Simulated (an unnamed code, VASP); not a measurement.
Two plane-wave programs on ZnAu

```
Zn Au
1.0
     3.18664    0.00000    0.00000
     0.00000    3.18664    0.00000
     0.00000    0.00000    3.18664
Zn Au
1 1
Direct
  0.50000 0.50000 0.50000
  0.00000 0.00000 0.00000
```

Alike in both runs: functional PBE; k mesh 14 × 14 × 14; occupations gaussian, width 0.1 eV; no spin polarisation.

The unnamed code relaxed the structure, and its values are those at the end. VASP's run is a single point on that final structure, the one shown.

|  | VASP | unnamed code |
| --- | --- | --- |
| version | VASP 6.6.1 | unnamed code |
| potentials or method | VASP PAW PBE potentials, release 64 (Zn, Au), cutoff 520 eV | scalar-relativistic, plane waves, PAW |
| valence electrons in the cell | 23 | 31 |

VASP gave:

* gap on the k mesh at the Fermi level (eV): none
* pressure (GPa): 0.1

Estimate the unnamed code's values.

gap on the k mesh at the Fermi level (eV): none; pressure (GPa): 0.0.

A gap of «none» marks a metal or a gap that the smearing closes. VASP's potentials hold 23 valence electrons a cell and the unnamed code's 31, so a difference there can come from the potentials and not from the codes.

Neither program's run includes spin-orbit coupling.
